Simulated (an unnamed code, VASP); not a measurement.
BN in VASP and in the unnamed code

Contents of POSCAR:

```
BN
1.0
    2.5009753125      0.0000000000      0.0000000000
   -1.2504876563      2.1659081548      0.0000000000
    0.0000000000      0.0000000000      6.8741616654
B N
2 2
Direct
    0.3333333333      0.6666666667      0.2500000000
    0.6666666667      0.3333333333      0.7500000000
    0.3198899459      0.7033946843      0.7500000000
    0.6666666667      0.3333333333      0.2500000000
```

INCAR.step1

```
PREC = Accurate ; ENCUT = 520
ISMEAR = 0 ; SIGMA = 0.05
LREAL = False ; LASPH = True
NELM = 80 ; NBANDS = 16
GGA = PE ; ALGO = Normal
EDIFF = 1E-4 ; LWAVE = True
LCHARG = False
```

Contents of INCAR.step2:

```
PREC = Accurate ; ENCUT = 520
EDIFF = 1E-7 ; ISMEAR = 0
SIGMA = 0.05 ; LREAL = False
LASPH = True ; NELM = 80
ALGO = Normal ; ISIF = 2
LWAVE = False ; LCHARG = False
METAGGA = R2SCAN ; LMIXTAU = True
NBANDS = 16 ; ISTART = 1
```

File KPOINTS:

```
Automatic mesh
0
Gamma
  12 12 4
```

Input for the unnamed code:

```yaml
crystal:
  lattice:
    - [2.5009753125, 0.0, 0.0]
    - [-1.2504876563, 2.1659081548, 0.0]
    - [0.0, 0.0, 6.8741616654]
  atoms:
    - { symbol: B, position: [0.3333333333, 0.6666666667, 0.25] }
    - { symbol: B, position: [0.6666666667, 0.3333333333, 0.75] }
    - { symbol: "N", position: [0.3198899459, 0.7033946843, 0.75] }
    - { symbol: "N", position: [0.6666666667, 0.3333333333, 0.25] }
basis:
  ecutwfc: 500
kpoints:
  mp_grid: { grid: [12, 12, 4] }
hamiltonian:
  xc: r2scan
scf:
  occupations: { method: gaussian, width: 0.05 }
output:
  forces: true
  stress: true
  eigenvalues: true
```

Alike in both runs: task single point; functional r2SCAN; k mesh 12 × 12 × 4; occupations gaussian, width 0.05 eV; no spin polarisation.

|  | VASP | unnamed code |
| --- | --- | --- |
| version | VASP 6.6.1 | unnamed code |
| potentials or method | VASP PAW PBE potentials, release 64 (B, N) | scalar-relativistic, plane waves, PAW |
| plane-wave cutoff (eV) | 520 | 500 |
| valence electrons in the cell | 16 | 16 |

|  | VASP | unnamed code | unnamed code less VASP |
| --- | --- | --- | --- |
| gap on the k mesh at the Fermi level (eV) | 4.72 | 4.68 | -0.041 |
| least direct gap on the mesh (eV) | 5.21 | 5.17 | -0.043 |
| pressure (GPa) | 2.5 | 2.2 | -0.33 |
| traceless stress, the component that is largest in VASP (GPa) | 5.78 | 5.48 | -0.308 |
| rms of the force components (eV/Å) | 1.709 | 1.720 | +0.0112 |

VASP's potentials were made for PBE, not for r2SCAN. Atom by atom the forces differ by 0.011 eV/Å (rms over components).

Cost of the runs:

- unnamed code: 12 s of wall time on 1 thread of an Intel Xeon Platinum 8488C (Sapphire Rapids), started by `dft run input.yaml --threads 1 --pin off --max-ram 2560MiB --backend cpu --events-out ev --progress --plain --runs-dir out`.

Each run was timed once on a host shared with other jobs, which can slow it. A run may also have computed things that aren't shown. The unnamed code was a development build. These times show the scale of the cost.
